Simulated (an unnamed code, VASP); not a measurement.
Two plane-wave programs on Si63W

```
W Si
1.0
     6.65089    6.65089    3.84477
    -9.97633    3.32544    1.92239
     3.32544   -9.97633    9.61193
W Si
1 63
Direct
  0.13035 0.97244 0.96739
  0.38027 0.70568 0.70514
  0.13393 0.70814 0.20591
  0.63263 0.45370 0.45434
  0.88815 0.19949 0.20049
  0.38049 0.45087 0.95501
  0.63110 0.20554 0.70238
  0.13294 0.45446 0.45417
  0.38609 0.20206 0.20063
  0.13325 0.20494 0.70413
  0.88238 0.95376 0.45628
  0.64182 0.95410 0.95548
  0.88180 0.70494 0.70586
  0.38352 0.95519 0.45454
  0.63379 0.70156 0.20529
  0.88608 0.45690 0.95376
  0.11963 0.55447 0.04571
  0.36526 0.29190 0.79644
  0.61666 0.04603 0.54392
  0.11883 0.29556 0.29529
  0.37593 0.04281 0.04162
  0.11652 0.04540 0.54459
  0.86528 0.79247 0.29823
  0.61331 0.79468 0.79481
  0.86556 0.54514 0.54574
  0.36745 0.79607 0.29519
  0.61204 0.53827 0.04619
  0.11513 0.80304 0.80225
  0.36477 0.54606 0.54570
  0.86400 0.29975 0.79220
  0.62091 0.29478 0.29471
  0.87554 0.03976 0.03980
  0.04082 0.14988 0.95126
  0.29168 0.88450 0.70621
  0.54363 0.63348 0.45533
  0.04287 0.88630 0.20991
  0.29848 0.63428 0.95394
  0.04460 0.63424 0.45559
  0.79978 0.38086 0.20390
  0.54012 0.38373 0.70493
  0.79577 0.13363 0.45403
  0.29597 0.38275 0.20468
  0.55475 0.13321 0.95346
  0.04588 0.38612 0.70474
  0.29438 0.13398 0.45406
  0.79166 0.88294 0.70496
  0.54719 0.88290 0.20523
  0.78523 0.62775 0.95385
  0.20310 0.61898 0.79612
  0.45332 0.36607 0.54450
  0.70988 0.11431 0.29266
  0.20237 0.37349 0.04848
  0.45731 0.11418 0.79437
  0.20848 0.11713 0.29353
  0.94789 0.85362 0.04800
  0.70297 0.86547 0.54535
  0.95671 0.61413 0.29484
  0.46348 0.86391 0.04371
  0.70149 0.61478 0.79402
  0.20506 0.86645 0.54522
  0.45438 0.61510 0.29506
  0.95552 0.36569 0.54430
  0.71056 0.36503 0.04464
  0.94867 0.11790 0.78975
```

Alike in both runs: functional PBE; k mesh 1 × 1 × 1; occupations gaussian, width 0.05 eV; collinear spin.

The unnamed code relaxed the structure, and its values are those at the end. VASP's run is a single point on that final structure, the one shown.

|  | VASP | unnamed code |
| --- | --- | --- |
| version | VASP 6.6.1 | unnamed code |
| potentials or method | VASP PAW PBE potentials, release 64 (W_sv, Si) | scalar-relativistic, plane waves, PAW |
| plane-wave cutoff (eV) | 520 | 420 |
| valence electrons in the cell | 266 | 266 |

```tsv
	VASP	unnamed code	unnamed code less VASP
rms of the force components (eV/Å)	0.006	0.006	-0.0004
net moment per atom (μB)	0.03	0.03	0.000
size of the moment on the site where the two differ most (μB)	1.15	0.87	-0.282
```

Site moments also hang on the region over which each program counts them.

Spin-orbit coupling is off throughout.

How long it took:

- unnamed code: 64 s of wall time on 4 threads of an AMD EPYC 7R43 (Zen 3), started by `dft run input.yaml --threads 4 --pin off --max-ram 10240MiB --backend cpu --events-out ev --progress --plain --runs-dir out`.

Each run was timed once on a shared host, so it is rough. The unnamed code's time covers its whole relaxation, of 5 steps. The unnamed code was a development build. These times show the scale of the cost.
